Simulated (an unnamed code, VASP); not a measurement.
One calculation of TiSi, two programs

```
CELL_PARAMETERS angstrom
1.80959 -2.09513 -0.00546
1.83089 2.11340 -0.00302
-0.00888 0.00219 3.77883
ATOMIC_POSITIONS crystal
Ti 0.49143 0.50299 0.98474
Si 0.96670 0.99251 0.49979
```

Change from the starting cell: kmesh displaced: [8, 8, 6] Gamma-centred.

Alike in both runs: task single point; functional PBEsol; k mesh 8 × 8 × 6; occupations gaussian, width 0.1 eV; no spin polarisation.

|  | VASP | unnamed code |
| --- | --- | --- |
| version | VASP 6.6.1 | unnamed code |
| potentials or method | VASP PAW PBE potentials, release 64 (Ti_sv, Si), cutoff 520 eV | scalar-relativistic, plane waves, PAW |
| valence electrons in the cell | 16 | 16 |

```csv
,VASP,unnamed code,unnamed code less VASP
gap on the k mesh at the Fermi level (eV),none,none,-
pressure (GPa),-2.3,-2.4,-0.03
"traceless stress, the component that is largest in VASP (GPa)",-1.91,-1.83,+0.078
rms of the force components (eV/Å),0.344,0.343,-0.0013
```

VASP's potentials were made for PBE, not for PBEsol. Atom by atom the forces differ by 0.001 eV/Å (rms over components). A gap of «none» marks a metal or a gap that the smearing closes.
